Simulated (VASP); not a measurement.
# Ga3P3 in VASP: relaxation of the atoms with PBE

Aim: the relaxation of the atoms of Ga3P3 with PBE.

Program: VASP 6.6.1. These are calculated values, not measurements. Logs are shortened: lines on timing, memory, paths and dates and some standing lists are left out, and cuts for length are marked.

### 1 The cell of the first run

The cell holds a cluster in a box, 6 atoms: a = 12.400 Å, b = 13.300 Å, c = 9.900 Å, α = 90.00°, β = 90.00°, γ = 90.00°.

### 2 Relaxation of the atoms, PBE, collinear spin

The input, INCAR:

```
ALGO     = Normal         # electronic algorithm
EDIFF    = 1E-7           # SCF threshold, eV
EDIFFG   = -0.03          # ionic threshold
ENCUT    = 520            # plane-wave cutoff, eV
GGA      = PE             # functional
IBRION   = 2              # ionic algorithm
ISIF     = 2              # what is computed and relaxed
ISMEAR   = 0              # smearing method
ISPIN    = 2              # spin polarisation
LASPH    = T              # aspherical terms in the spheres
LCHARG   = F              # write CHGCAR
LORBIT   = 11             # projections on sites
LREAL    = F              # projectors in reciprocal space
LUSENCCL = F            
LWAVE    = F              # write WAVECAR
MAGMOM   = 0.4 0.4 0.4 0.4 0.4 0.4 # initial moments
NELM     = 150            # most SCF steps
NSW      = 60             # ionic steps
PREC     = Accurate       # precision mode
SIGMA    = 0.05           # smearing width, eV
```

The input, KPOINTS:

```
k-points
0
Gamma
  1 1 1
```

The input, POSCAR:

```
GaP
1.0
   12.4000000000      0.0000000000      0.0000000000
    0.0000000000     13.3000000000      0.0000000000
    0.0000000000      0.0000000000      9.9000000000
Ga P
3 3
Direct
    0.3448014794      0.4232611660      0.5311351820
    0.6588265419      0.4188541349      0.5241940165
    0.4895263514      0.6780814050      0.5459933699
    0.5092782472      0.3222953760      0.4646522883
    0.3551169856      0.5870268435      0.4608044840
    0.6706123427      0.5869393913      0.4721324161
```

Potentials or basis: VASP PAW PBE potentials, release 64 (Ga_d, P).

Launch:

```bash
$ cat potpaw_PBE.64/Ga_d/POTCAR potpaw_PBE.64/P/POTCAR > POTCAR
$ mpirun -np 1 vasp_gam > vasp.out
```

OUTCAR:

```text
EDIFF = 1E-7
   EDIFFG = -0.03
   ENCUT = 520
   GGA = PE
   IBRION = 2
   ISIF = 2
   ISMEAR = 0
   ISPIN = 2
   LASPH = T
   LORBIT = 11
   LREAL = F
   NELM = 150
   NSW = 60
   PREC = Accurate

 ion  position               nearest neighbor table
   1  0.345  0.423  0.531-   5 2.29   4 2.53
   2  0.659  0.419  0.524-   6 2.30   4 2.33
   3  0.490  0.678  0.546-   5 2.23   6 2.65
   4  0.509  0.322  0.465-   2 2.33   1 2.53
   5  0.355  0.587  0.461-   3 2.23   1 2.29
   6  0.671  0.587  0.472-   2 2.30   3 2.65

  LATTYP: Found a simple orthorhombic cell.
 ALAT       =     9.9000000000
 B/A-ratio  =     1.2525252525
 C/A-ratio  =     1.3434343434

  Lattice vectors:

 A1 = (   0.0000000000,   0.0000000000,   9.9000000000)
 A2 = (  12.4000000000,   0.0000000000,   0.0000000000)
 A3 = (   0.0000000000,  13.3000000000,   0.0000000000)

Analysis of symmetry for initial positions (statically):
=====================================================================
 Subroutine PRICEL returns:
 Original cell was already a primitive cell.

 Routine SETGRP: Setting up the symmetry group for a
 simple orthorhombic supercell.

 Subroutine GETGRP returns: Found  1 space group operations
 (whereof  1 operations were pure point group operations)
 out of a pool of  8 trial point group operations.

The static configuration has the point symmetry C_1 .

Analysis of symmetry for dynamics (positions and initial velocities):
=====================================================================
 Subroutine PRICEL returns:
 Original cell was already a primitive cell.

 Routine SETGRP: Setting up the symmetry group for a
 simple orthorhombic supercell.

 Subroutine GETGRP returns: Found  1 space group operations
 (whereof  1 operations were pure point group operations)
 out of a pool of  8 trial point group operations.

The dynamic configuration has the point symmetry C_1 .

Analysis of structural, dynamic, and magnetic symmetry:
=====================================================================
 Subroutine PRICEL returns:
 Original cell was already a primitive cell.

 Routine SETGRP: Setting up the symmetry group for a
 simple orthorhombic supercell.

 Subroutine GETGRP returns: Found  1 space group operations
 (whereof  1 operations were pure point group operations)
 out of a pool of  8 trial point group operations.

The overall configuration has the point symmetry C_1 .

 Subroutine INISYM returns: Found  1 space group operations
 (whereof  1 operations are pure point group operations),
 and found     1 'primitive' translations

----------------------------------------------------------------------------------------

                                     Primitive cell

  volume of cell :    1632.7080

  direct lattice vectors                    reciprocal lattice vectors
    12.400000000  0.000000000  0.000000000     0.080645161  0.000000000  0.000000000
     0.000000000 13.300000000  0.000000000     0.000000000  0.075187970  0.000000000
     0.000000000  0.000000000  9.900000000     0.000000000  0.000000000  0.101010101

  length of vectors
    12.400000000 13.300000000  9.900000000     0.080645161  0.075187970  0.101010101

  position of ions in fractional coordinates (direct lattice)
     0.344801479  0.423261166  0.531135182
     0.658826542  0.418854135  0.524194016
     0.489526351  0.678081405  0.545993370
     0.509278247  0.322295376  0.464652288
     0.355116986  0.587026843  0.460804484
     0.670612343  0.586939391  0.472132416

  ion indices of the primitive-cell ions
   primitive index   ion index
                 1           1
                 2           2
                 3           3
                 4           4
                 5           5
                 6           6

----------------------------------------------------------------------------------------

 KPOINTS: k-points

Automatic generation of k-mesh.
 Grid dimensions read from file:
 generate k-points for:    1    1    1

 Generating k-lattice:

  Cartesian coordinates                     Fractional coordinates (reciprocal lattice)
     0.080645161  0.000000000  0.000000000     1.000000000  0.000000000  0.000000000
     0.000000000  0.075187970  0.000000000     0.000000000  1.000000000  0.000000000
     0.000000000  0.000000000  0.101010101     0.000000000  0.000000000  1.000000000

  Length of vectors
     0.080645161  0.075187970  0.101010101

  Shift w.r.t. Gamma in fractional coordinates (k-lattice)
     0.000000000  0.000000000  0.000000000

 Subroutine IBZKPT returns following result:
 ===========================================

 Found      1 irreducible k-points:

 Following reciprocal coordinates:
            Coordinates               Weight
  0.000000  0.000000  0.000000      1.000000
   k-points           NKPTS =      1   k-points in BZ     NKDIM =      1   number of bands    NBANDS=     33
   number of dos      NEDOS =    301   number of ions     NIONS =      6
   total plane-waves  NPLWV = 768000
   dimension x,y,z NGX =    96 NGY =  100 NGZ =   80
   dimension x,y,z NGXF=   192 NGYF=  200 NGZF=  160
   ions per type =               3   3
   NGX,Y,Z   is equivalent  to a cutoff of  12.87, 12.50, 13.43 a.u.
   NGXF,Y,Z  is equivalent  to a cutoff of  25.74, 25.00, 26.87 a.u.
 SYSTEM =  unknown system
   PREC   = accura    normal or accurate (medium, high low for compatibility)
   ISTART =      0    job   : 0-new  1-cont  2-samecut
   ICHARG =      2    charge: 1-file 2-atom 10-const
   ISPIN  =      2    spin polarized calculation?
   LNONCOLLINEAR =      F non collinear calculations
   LSORBIT =      F    spin-orbit coupling
   LASPH  =      T    aspherical Exc in radial PAW
   ENCUT  =  520.0 eV  38.22 Ry    6.18 a.u.  23.06 24.73 18.41*2*pi/ulx,y,z
   NELM   =    150;   NELMIN=  2; NELMDL= -5     # of ELM steps
   EDIFF  = 0.1E-06   stopping-criterion for ELM
   LREAL  =      F    real-space projection
   EDIFFG = -.3E-01   stopping-criterion for IOM
   NSW    =     60    number of steps for IOM
   IBRION =      2    ionic relax: 0-MD 1-quasi-New 2-CG
   NFREE  =      1    steps in history (QN), initial steepest desc. (CG)
   ISIF   =      2    stress and relaxation
   ISYM   =      2    0-nonsym 1-usesym 2-fastsym
   POTIM  = 0.5000    time-step for ionic-motion
   TEBEG  =    0.0;   TEEND  =   0.0 temperature during run
   PSTRESS=    0.0 pullay stress
   NELECT =      54.0000    total number of electrons
   NUPDOWN=      -1.0000    fix difference up-down
   EMIN   =  10.00;   EMAX   =-10.00  energy-range for DOS
   EFERMI =   0.00;   METHOD = LEGACY
   ISMEAR =     0;   SIGMA  =   0.05  broadening in eV -4-tet -1-fermi 0-gaus
   EFERMI_NEDOS =   21; number of points for ismear=-14 and -15
   IALGO  =     38    algorithm
   IMIX   =      4    mixing-type and parameters
     AMIX     =   0.40;   BMIX     =  1.00
     AMIX_MAG =   1.60;   BMIX_MAG =  1.00
  volume/ion in A,a.u.               =     272.12      1836.34
  Fermi-wavevector in a.u.,A,eV,Ry     =   0.525497  0.993045  3.757204  0.276147
  Thomas-Fermi vector in A             =   1.545749
   LORBIT       =     11    0 simple, 1 ext, 2 COOP (PROOUT), +10 PAW based schemes
   GGA     = PE    functional components
   LHFCALC =     F    Hartree Fock is set to
   AEXX    =    0.0000 exact exchange contribution
   IVDW    =     0    specifies the selected vdW correction
   LEPSILON=     F    determine dielectric tensor
   LRPA    =     F    only Hartree local field effects (RPA)
 conjugate gradient relaxation of ions
 spin polarized calculation
 Gauss-broadening in eV      SIGMA  =   0.05
  energy-cutoff  :      520.00
  volume of cell :     1632.71
 maximum number of plane-waves:     21982
 NGX is ok and might be reduce to    96
   NGX = 47   NGY = 49   NGZ = 37

--------------------------------------- Ionic step        1  -------------------------------------------

 number of electron      53.9999993 magnetization       2.0000019

 Free energy of the ion-electron system (eV)
  ---------------------------------------------------
  ext. energy  EPLUGINS =         0.00000000
  ---------------------------------------------------
  free energy    TOTEN  =       -18.53316503 eV

  energy without entropy =      -18.53316503  energy(sigma->0) =      -18.53316503

------------------------ aborting loop because EDIFF is reached ----------------------------------------

  FORCE on cell =-STRESS in cart. coord.  units (eV):
  Direction    XX          YY          ZZ          XY          YZ          ZX
  --------------------------------------------------------------------------------------
  -------------------------------------------------------------------------------------
  Total       -4.7457765     -2.6460757     -0.3926755      2.5450198     -0.3600936      1.4021797
  in kB       -4.6570333     -2.5965957     -0.3853327      2.4974294     -0.3533601      1.3759598
  external PRESSURE =      -2.5463205 kB  Pullay stress =       0.0000000 kB
[... 101 lines left out ...]
  FREE ENERGIE OF THE ION-ELECTRON SYSTEM (eV)
  ---------------------------------------------------
  free  energy   TOTEN  =       -19.1757230065 eV

  energy  without entropy=      -19.1757230040  energy(sigma->0) =      -19.17572301

[... ionic steps 4 to 29 ...]

--------------------------------------- Ionic step       30  -------------------------------------------

 number of electron      54.0000010 magnetization       0.0000000

 number of electron      54.0000010 magnetization      -0.0000000
[... 79 lines left out ...]
--------------------------------------- Ionic step       32  -------------------------------------------

 number of electron      54.0000011 magnetization       0.0000000

 Free energy of the ion-electron system (eV)
  ---------------------------------------------------
  ext. energy  EPLUGINS =         0.00000000
  ---------------------------------------------------
  free energy    TOTEN  =       -21.14233882 eV

  energy without entropy =      -21.14233882  energy(sigma->0) =      -21.14233882

 E-fermi :  -4.3627     XC(G=0):  -1.5556

 val. band max:       -4.6474923532   @ k =   0.0000   0.0000   0.0000
 cond. band min:      -3.9662483614   @ k =   0.0000   0.0000   0.0000
 fundamental gap:      0.6812439917
 Fermi energy:        -4.3626821750

 spin component 1

 k-point     1 :       0.0000    0.0000    0.0000
  band No.  band energies     occupation
      1     -19.5659      1.00000
      2     -19.4486      1.00000
      3     -19.4469      1.00000
      4     -19.4444      1.00000
      5     -19.4063      1.00000
      6     -19.3605      1.00000
[... 25 lines left out ...]
     32      -1.1409      0.00000
     33      -0.8403      0.00000
 Fermi energy:        -4.3626821750

 spin component 2

 k-point     1 :       0.0000    0.0000    0.0000
  band No.  band energies     occupation
      1     -19.5659      1.00000
      2     -19.4486      1.00000
      3     -19.4469      1.00000
      4     -19.4444      1.00000
      5     -19.4063      1.00000
      6     -19.3605      1.00000
[... 58 lines left out ...]
  FREE ENERGIE OF THE ION-ELECTRON SYSTEM (eV)
  ---------------------------------------------------
  free  energy   TOTEN  =       -21.1423388193 eV

  energy  without entropy=      -21.1423388193  energy(sigma->0) =      -21.14233882

 reached required accuracy - stopping structural energy minimisation

 total charge

# of ion       s       p       d       tot
------------------------------------------
    1        0.974   0.710   9.977  11.661
    2        0.978   0.692   9.977  11.647
    3        0.977   0.696   9.977  11.650
    4        1.092   1.376   0.000   2.467
    5        1.092   1.375   0.000   2.467
    6        1.092   1.375   0.000   2.467
--------------------------------------------------
tot          6.205   6.223  29.931  42.360

 magnetization (x)

# of ion       s       p       d       tot
------------------------------------------
    1        0.000  -0.000  -0.000  -0.000
    2        0.000   0.000  -0.000   0.000
    3        0.000  -0.000   0.000   0.000
    4        0.000  -0.000   0.000  -0.000
    5       -0.000   0.000   0.000   0.000
    6        0.000  -0.000   0.000   0.000
--------------------------------------------------
tot          0.000  -0.000  -0.000   0.000
```

It took 23 min on 1 × NVIDIA H100 80GB with 1 thread of Intel Xeon Platinum 8481C at 2.70GHz (Sapphire Rapids), shared host; peak memory 2.1 GiB.

Results:

| Property | Result |
| --- | --- |
| Free energy | -21.1423 eV |
| Energy gained by relaxing | 434.9 meV/atom |
| Ionic steps | 32 |
| Largest force after relaxing | 0.011 eV/Å |
| Gap between the frontier levels | 0.68 eV |
| Net moment | 0.00 μB per cell |
| Valence electrons inside the program's atomic spheres | Ga 11.66, 11.65 (each value once); P 2.47 |

Forces on the atoms (eV/Å):
```
Ga  -0.005  0.007 -0.003
Ga   0.001 -0.004 -0.002
Ga   0.000  0.001 -0.007
P    0.001  0.003  0.001
P    0.005 -0.008  0.006
P   -0.002  0.002  0.005
```

Step by step:
| step | energy change (eV) | largest force (eV/Å) | pressure (GPa) |
| --- | --- | --- | --- |
| 1 | 0.0000 | 1.6571 | -0.25 |
| 2 | -0.3450 | 1.2514 | -0.22 |
| 3 | -0.6426 | 1.2862 | -0.03 |
| 4 | -0.8977 | 1.2401 | 0.05 |
| 5 | -1.3195 | 3.7808 | 0.22 |
| 6 | -1.3871 | 3.6893 | 0.21 |
| 7 | -1.5512 | 3.3387 | 0.16 |
| 8 | -1.5561 | 2.6603 | 0.11 |
| 9 | -1.6258 | 3.0703 | 0.12 |
| 10 | -1.7640 | 2.5336 | 0.08 |
| 11 | -2.0419 | 1.3181 | -0.01 |
| 12 | -2.0555 | 1.8870 | -0.06 |
| 13 | -2.1340 | 1.0370 | -0.06 |
| 14 | -2.1749 | 1.0101 | -0.05 |
| 15 | -2.2791 | 0.9264 | -0.05 |
| 16 | -2.3963 | 1.0264 | -0.03 |
| 17 | -2.4058 | 1.3143 | -0.01 |
| 18 | -2.4767 | 0.5635 | -0.01 |
| 19 | -2.4954 | 0.6965 | -0.01 |
| 20 | -2.5364 | 0.4459 | -0.01 |
| 21 | -2.5672 | 0.4064 | -0.01 |
| 22 | -2.5882 | 0.2831 | -0.01 |
| 23 | -2.5942 | 0.3367 | 0.00 |
| 24 | -2.6015 | 0.2542 | 0.01 |
| 25 | -2.6015 | 0.2740 | 0.01 |
| 26 | -2.6067 | 0.1035 | 0.01 |
| 27 | -2.6079 | 0.0788 | 0.01 |
| 28 | -2.6087 | 0.0470 | 0.00 |
| 29 | -2.6088 | 0.0620 | 0.00 |
| 30 | -2.6090 | 0.0564 | 0.00 |
| 31 | -2.6091 | 0.0367 | 0.00 |
| 32 | -2.6092 | 0.0115 | 0.00 |

Final structure:
```
Ga P
1.0
    12.40000    0.00000    0.00000
     0.00000   13.30000    0.00000
     0.00000    0.00000    9.90000
Ga P
3 3
Direct
  0.39230 0.44148 0.49712
  0.61615 0.44414 0.48497
  0.50425 0.62232 0.51801
  0.50540 0.31153 0.50539
  0.32747 0.59753 0.48410
  0.68260 0.59946 0.50932
```

Levels at points of the mesh, in eV from the valence-band top:
Spin up:
```
           k point  band 25  band 26  band 27  band 28  band 29  band 30
(0.00, 0.00, 0.00)    -1.22    -0.08     0.00     0.68     2.85     3.03
```
Spin down:
```
           k point  band 25  band 26  band 27  band 28  band 29  band 30
(0.00, 0.00, 0.00)    -1.22    -0.08     0.00     0.68     2.85     3.03
```

Caveat: semilocal functionals underestimate gaps, and a narrow one can read as zero.
